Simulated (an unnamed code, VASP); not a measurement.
## Two plane-wave programs on Hf

```
Hf
1.0
     1.77014   -5.61525    0.00000
     1.77014    5.61525    0.00000
     0.00000    0.00000    4.68472
Hf
4
Direct
  0.09800 0.90200 0.91000
  0.59800 0.40200 0.59000
  0.90200 0.09800 0.09000
  0.40200 0.59800 0.41000
```

Alike in both runs: task single point; functional PBEsol; k mesh 6 × 6 × 4; occupations gaussian, width 0.1 eV; no spin polarisation.

```csv
,VASP,unnamed code
version,VASP 6.6.1,unnamed code
potentials or method,"VASP PAW PBE potentials, release 64 (Hf_pv)","scalar-relativistic, plane waves, PAW"
plane-wave cutoff (eV),500,420
valence electrons in the cell,40,104
```

|  | VASP | unnamed code | unnamed code less VASP |
| --- | --- | --- | --- |
| gap on the k mesh at the Fermi level (eV) | none | none | - |
| pressure (GPa) | 18.1 | 19.1 | +0.99 |
| traceless stress, the component that is largest in VASP (GPa) | -6.76 | -6.96 | -0.203 |
| rms of the force components (eV/Å) | 3.679 | 3.754 | +0.0753 |

VASP's potentials were made for PBE, not for PBEsol. Atom by atom the forces differ by 0.079 eV/Å (rms over components). A gap of «none» marks a metal or a gap that the smearing closes. The functional is the same, so the differences come from potentials, cutoffs and numerics. VASP's potentials hold 40 valence electrons a cell and the unnamed code's 104, so a difference there can come from the potentials and not from the codes.

Spin-orbit coupling is off throughout.
